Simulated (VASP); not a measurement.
# SrCr2N2 (P-3m1) in VASP: single point with r2SCAN

Aim: the single point of SrCr2N2 with r2SCAN.

Program: VASP 6.6.1. These are calculated values, not measurements. Logs are shortened: lines on timing, memory, paths and dates and some standing lists are left out, and cuts for length are marked.

## (1) The cell of the first run

Symmetry: P-3m1, No. 164, trigonal system. The conventional cell has a = 3.320 Å, b = 3.320 Å, c = 6.546 Å, α = 90.00°, β = 90.00°, γ = 120.00°. Sr (site symmetry -3m) has 6 N at 2.79 Å and 6 Cr at 3.16 Å and 6 Sr at 3.32 Å within 3.7 Å. Cr (site symmetry 3m) has 4 N at 1.98 to 2.01 Å and 3 Cr at 2.45 Å within 2.6 Å. N (site symmetry 3m) has 4 Cr at 1.98 to 2.01 Å within 2.6 Å.

## (2) Single point, r2SCAN

POSCAR reads:

```
SrCr2N2
1.0
    3.3196892269      0.0000000000      0.0000000000
   -1.6598446134      2.8749352031      0.0000000000
    0.0000000000      0.0000000000      6.5462810131
Sr Cr N
1 2 2
Direct
    0.0000000000      0.0000000000      0.5000000000
    0.6666666667      0.3333333333      0.1164120000
    0.3333333333      0.6666666667      0.8835880000
    0.6666666667      0.3333333333      0.8091180000
    0.3333333333      0.6666666667      0.1908820000
```

INCAR.step1 reads:

```
PREC = Accurate
ENCUT = 520
ISMEAR = 0
SIGMA = 0.1
LREAL = False
LASPH = True
NELM = 100
NBANDS = 30
GGA = PE
ALGO = Normal
EDIFF = 1E-4
LWAVE = True
LCHARG = False
```

INCAR.step2 reads:

```
PREC = Accurate
ENCUT = 520
EDIFF = 1E-7
ISMEAR = 0
SIGMA = 0.1
LREAL = False
LASPH = True
NELM = 100
ALGO = Normal
ISIF = 2
LWAVE = False
LCHARG = False
METAGGA = R2SCAN
LMIXTAU = True
NBANDS = 30
ISTART = 1
```

KPOINTS reads:

```
Automatic mesh
0
Gamma
  12 12 6
```

Potentials or basis: VASP PAW PBE potentials, release 64 (Sr_sv, Cr_pv, N).

Launch:

```sh
$ cat potpaw_PBE.64/Sr_sv/POTCAR potpaw_PBE.64/Cr_pv/POTCAR potpaw_PBE.64/N/POTCAR > POTCAR
$ cp INCAR.step1 INCAR
$ mpirun -np 1 vasp_std > vasp.out
$ cp INCAR.step2 INCAR
$ mpirun -np 1 vasp_std > vasp.out
```

OUTCAR:

```text
PREC = Accurate
   ENCUT = 520
   EDIFF = 1E-7
   ISMEAR = 0
   LREAL = False
   LASPH = True
   NELM = 100
   ISIF = 2
   METAGGA = R2SCAN
   ISTART = 1

 ion  position               nearest neighbor table
   1  0.000  0.000  0.500-   4 2.79   5 2.79   5 2.79   4 2.79   4 2.79   5 2.79   2 3.16   3 3.16
                             3 3.16   2 3.16   3 3.16   2 3.16
   2  0.667  0.333  0.116-   5 1.98   5 1.98   5 1.98   4 2.01   3 2.45   3 2.45   3 2.45   1 3.16
                             1 3.16   1 3.16
   3  0.333  0.667  0.884-   4 1.98   4 1.98   4 1.98   5 2.01   2 2.45   2 2.45   2 2.45   1 3.16
                             1 3.16   1 3.16
   4  0.667  0.333  0.809-   3 1.98   3 1.98   3 1.98   2 2.01   1 2.79   1 2.79   1 2.79
   5  0.333  0.667  0.191-   2 1.98   2 1.98   2 1.98   3 2.01   1 2.79   1 2.79   1 2.79

  LATTYP: Found a hexagonal cell.
 ALAT       =     3.3196892269
 C/A-ratio  =     1.9719559771

  Lattice vectors:

 A1 = (   3.3196892269,   0.0000000000,   0.0000000000)
 A2 = (  -1.6598446134,   2.8749352031,   0.0000000000)
 A3 = (   0.0000000000,   0.0000000000,   6.5462810131)

Analysis of symmetry for initial positions (statically):
=====================================================================
 Subroutine PRICEL returns:
 Original cell was already a primitive cell.

 Routine SETGRP: Setting up the symmetry group for a
 hexagonal supercell.

 Subroutine GETGRP returns: Found 12 space group operations
 (whereof 12 operations were pure point group operations)
 out of a pool of 24 trial point group operations.

The static configuration has the point symmetry D_3d.

Analysis of symmetry for dynamics (positions and initial velocities):
=====================================================================
 Subroutine PRICEL returns:
 Original cell was already a primitive cell.

 Routine SETGRP: Setting up the symmetry group for a
 hexagonal supercell.

 Subroutine GETGRP returns: Found 12 space group operations
 (whereof 12 operations were pure point group operations)
 out of a pool of 24 trial point group operations.

The dynamic configuration has the point symmetry D_3d.

 Subroutine INISYM returns: Found 12 space group operations
 (whereof 12 operations are pure point group operations),
 and found     1 'primitive' translations

----------------------------------------------------------------------------------------

                                     Primitive cell

  volume of cell :      62.4770

[... 97 lines left out ...]
   NSW    =      0    number of steps for IOM
   IBRION =     -1    ionic relax: 0-MD 1-quasi-New 2-CG
   NFREE  =      0    steps in history (QN), initial steepest desc. (CG)
   ISIF   =      2    stress and relaxation
   ISYM   =      2    0-nonsym 1-usesym 2-fastsym
   POTIM  = 0.5000    time-step for ionic-motion
   TEBEG  =    0.0;   TEEND  =   0.0 temperature during run
   PSTRESS=    0.0 pullay stress
   NELECT =      44.0000    total number of electrons
   NUPDOWN=      -1.0000    fix difference up-down
   EMIN   =  10.00;   EMAX   =-10.00  energy-range for DOS
   EFERMI =   0.00;   METHOD = LEGACY
   ISMEAR =     0;   SIGMA  =   0.10  broadening in eV -4-tet -1-fermi 0-gaus
   EFERMI_NEDOS =   21; number of points for ismear=-14 and -15
   IALGO  =     38    algorithm
   IMIX   =      4    mixing-type and parameters
     AMIX     =   0.40;   BMIX     =  1.00
     AMIX_MAG =   1.60;   BMIX_MAG =  1.00
  volume/ion in A,a.u.               =      12.50        84.32
  Fermi-wavevector in a.u.,A,eV,Ry     =   1.456529  2.752440 28.864427  2.121476
  Thomas-Fermi vector in A             =   2.573436
   LORBIT       =      0    0 simple, 1 ext, 2 COOP (PROOUT), +10 PAW based schemes
   METAGGA = R2SCAN    functional components
   LHFCALC =     F    Hartree Fock is set to
   AEXX    =    0.0000 exact exchange contribution
   IVDW    =     0    specifies the selected vdW correction
   LEPSILON=     F    determine dielectric tensor
   LRPA    =     F    only Hartree local field effects (RPA)
 non-spin polarized calculation
 Gauss-broadening in eV      SIGMA  =   0.10
  energy-cutoff  :      520.00
  volume of cell :       62.48
 maximum number of plane-waves:      1710
 NGX is ok and might be reduce to    28
   NGX = 13   NGY = 13   NGZ = 25

 number of electron      43.9999993 magnetization

 Free energy of the ion-electron system (eV)
  ---------------------------------------------------
  ext. energy  EPLUGINS =         0.00000000
  ---------------------------------------------------
  free energy    TOTEN  =       -65.43076445 eV

  energy without entropy =      -65.41564851  energy(sigma->0) =      -65.42320648

 E-fermi :   8.0055     XC(G=0): -12.6433

 val. band max:        8.0034660783   @ k =   0.2500   0.2500   0.0000
 cond. band min:       8.0176036410   @ k =   0.4167   0.0833   0.1667
 fundamental gap:      0.0141375628
 Fermi energy:         8.0054651639

 k-point     1 :       0.0000    0.0000    0.0000
  band No.  band energies     occupation
      1     -37.4848      2.00000
      2     -37.4848      2.00000
      3     -37.2368      2.00000
      4     -37.2368      2.00000
      5     -37.1830      2.00000
      6     -36.8582      2.00000
[... 781 lines left out ...]
     29      10.9192      0.00000
     30      10.9989      0.00000

 [... further k-points ...]

------------------------ aborting loop because EDIFF is reached ----------------------------------------

  FORCE on cell =-STRESS in cart. coord.  units (eV):
  Direction    XX          YY          ZZ          XY          YZ          ZX
  --------------------------------------------------------------------------------------
  -------------------------------------------------------------------------------------
  Total       -1.3535237     -1.3535237     -1.3825920     -0.0000000      0.0000000      0.0000000
  in kB      -34.7101365    -34.7101365    -35.4555705     -0.0000000      0.0000000      0.0000000
  external PRESSURE =     -34.9586145 kB  Pullay stress =       0.0000000 kB

 VOLUME and BASIS-vectors are now :
 -----------------------------------------------------------------------------
  energy-cutoff  :      520.00
  volume of cell :       62.48
      direct lattice vectors                 reciprocal lattice vectors
     3.319689227  0.000000000  0.000000000     0.301233017  0.173916963  0.000000000
    -1.659844613  2.874935203  0.000000000     0.000000000  0.347833926  0.000000000
     0.000000000  0.000000000  6.546281013     0.000000000  0.000000000  0.152758490

 POSITION                                       TOTAL-FORCE (eV/Angst)
 -----------------------------------------------------------------------------------
      0.00000      0.00000      3.27314         0.000000      0.000000      0.000000
      1.65984      0.95831      0.76207         0.000000     -0.000000     -0.184315
     -0.00000      1.91662      5.78422        -0.000000      0.000000      0.184315
      1.65984      0.95831      5.29671        -0.000000      0.000000      0.137355
     -0.00000      1.91662      1.24957         0.000000     -0.000000     -0.137355
 -----------------------------------------------------------------------------------
    total drift:                                0.000000     -0.000000      0.000000

  FREE ENERGIE OF THE ION-ELECTRON SYSTEM (eV)
  ---------------------------------------------------
  free  energy   TOTEN  =       -65.4307644505 eV

  energy  without entropy=      -65.4156485056  energy(sigma->0) =      -65.42320648
```

OUTCAR.step1:

```text
PREC = Accurate
   ENCUT = 520
   ISMEAR = 0
   LREAL = False
   LASPH = True
[... 1028 lines left out ...]
      1.65984      0.95831      0.76207         0.000000     -0.000000     -0.025927
     -0.00000      1.91662      5.78422        -0.000000      0.000000      0.025927
      1.65984      0.95831      5.29671        -0.000000     -0.000000      0.046423
     -0.00000      1.91662      1.24957         0.000000      0.000000     -0.046423
 -----------------------------------------------------------------------------------
    total drift:                                0.000000     -0.000000      0.000000

  FREE ENERGIE OF THE ION-ELECTRON SYSTEM (eV)
  ---------------------------------------------------
  free  energy   TOTEN  =       -39.3441389213 eV

  energy  without entropy=      -39.3273389484  energy(sigma->0) =      -39.33573893
```

OSZICAR.step1:

```text
N       E                     dE             d eps       ncg     rms          rms(c)
DAV:   1     0.499738876773E+03    0.49974E+03   -0.24220E+04  6016   0.161E+03
DAV:   2    -0.361374892935E+01   -0.50335E+03   -0.48096E+03  6218   0.473E+02
DAV:   3    -0.475934866308E+02   -0.43980E+02   -0.42791E+02  8598   0.136E+02
DAV:   4    -0.492377382640E+02   -0.16443E+01   -0.16104E+01  8428   0.214E+01
DAV:   5    -0.492837991523E+02   -0.46061E-01   -0.45998E-01  8558   0.317E+00    0.426E+01
DAV:   6    -0.535391240328E+02   -0.42553E+01   -0.20794E+02  8310   0.922E+01    0.375E+01
DAV:   7    -0.401257356658E+02    0.13413E+02   -0.12562E+02  7678   0.834E+01    0.171E+01
DAV:   8    -0.397153011036E+02    0.41043E+00   -0.94072E+00  6896   0.172E+01    0.726E+00
DAV:   9    -0.393693027028E+02    0.34600E+00   -0.12501E+00  8982   0.699E+00    0.472E+00
DAV:  10    -0.393546967570E+02    0.14606E-01   -0.93215E-02  7528   0.213E+00    0.294E+00
DAV:  11    -0.393449038750E+02    0.97929E-02   -0.43819E-02  7926   0.171E+00    0.536E-01
DAV:  12    -0.393444232365E+02    0.48064E-03   -0.26938E-03  8210   0.294E-01    0.293E-01
DAV:  13    -0.393441470039E+02    0.27623E-03   -0.19725E-03  7832   0.277E-01    0.110E-01
DAV:  14    -0.393441389213E+02    0.80827E-05   -0.20630E-04  5198   0.120E-01
   1 F= -.39344139E+02 E0= -.39335739E+02  d E =-.168000E-01
```

Run time: 17 min. Hardware: 1 thread of Intel Xeon Platinum 8259CL at 2.50GHz (Skylake/Cascade Lake), shared host; peak memory 0.33 GiB.

Results:

```yaml
Free_energy: -65.4308 eV
Pressure: -3.5 GPa
Largest_force: 0.184 eV/Å
Band_gap_on_the_k_mesh: zero (bands 22 and 23 overlap by 1.27 eV)
```

Forces in eV/Å, atoms in the order of the input:
```
Sr   0.000  0.000  0.000
Cr   0.000  0.000 -0.184
Cr   0.000  0.000  0.184
N    0.000  0.000  0.137
N    0.000  0.000 -0.137
```

Levels at points of the mesh, in eV from the Fermi level:
```tsv
k point	band 18	band 19	band 20	band 21	band 22	band 23	band 24	band 25	band 26	band 27
(0.00, 0.00, 0.00)	-5.56	-1.66	-1.66	-0.74	0.71	0.77	0.77	2.19	2.87	2.99
(0.50, 0.00, 0.00)	-4.50	-2.12	-2.07	-1.10	-0.62	-0.01	0.20	0.46	0.60	1.52
(0.00, 0.00, 0.50)	-5.33	-1.56	-1.56	-0.12	0.40	0.59	0.59	2.53	2.58	2.58
(0.50, 0.00, 0.50)	-4.65	-2.17	-1.56	-1.39	-0.99	0.13	0.42	0.59	0.89	1.71
```

Caveat: the cell stands under tension; the PAW data sets were made with another functional, which shifts forces and pressure a little; the run has no spin polarisation.
